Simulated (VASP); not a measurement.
A run of VASP 6.6.1 is set up as follows.

INCAR

```
  ALGO = Fast
  EDIFF = 1E-6
  ENCUT = 520
  GGA = PE
  ISIF = 2
  ISMEAR = 0
  IVDW = 12
  LASPH = T
  LCHARG = T
  LELF = T
  LREAL = F
  LVHAR = T
  LWAVE = F
  NBANDS = 12
  NELM = 100
  PREC = Accurate
  SIGMA = 0.15
```

File KPOINTS:

```
k-points
0
Gamma
  20 20 20
```

The input POSCAR:

```
Tl
1.0
   -2.1788085163      2.1788085163      1.5404176210
    2.1788085163     -2.1788085163      1.5404176210
    2.1788085163      2.1788085163     -1.5404176210
Tl
1
Direct
    0.0000000000      0.0000000000      0.0000000000
```

Potentials or basis: VASP PAW PBE potentials, release 64 (Tl_d).

Launch:

```console
$ cat potpaw_PBE.64/Tl_d/POTCAR > POTCAR
$ mpirun -np 1 vasp_std > vasp.out
```

Task: Predict the band gap on the k mesh.

Result: Zero (an odd number of electrons rules out a gap without spin polarisation).

Task: Predict the pressure.

Result: 1.8 GPa.

Stress tensor (GPa, compression positive):
```
-0.21  0.00  0.00
 0.00 -0.21  0.00
 0.00  0.00  5.67
```

Caveat: the stress differs along the axes, from -0 to 6 GPa; spin-orbit coupling is left out, which moves the levels of the heavy elements.

The PBE+D3(BJ) single point behind this needed 85 s of wall time on one MPI rank of Intel Xeon 6975P-C (Granite Rapids). The host was shared with other jobs.
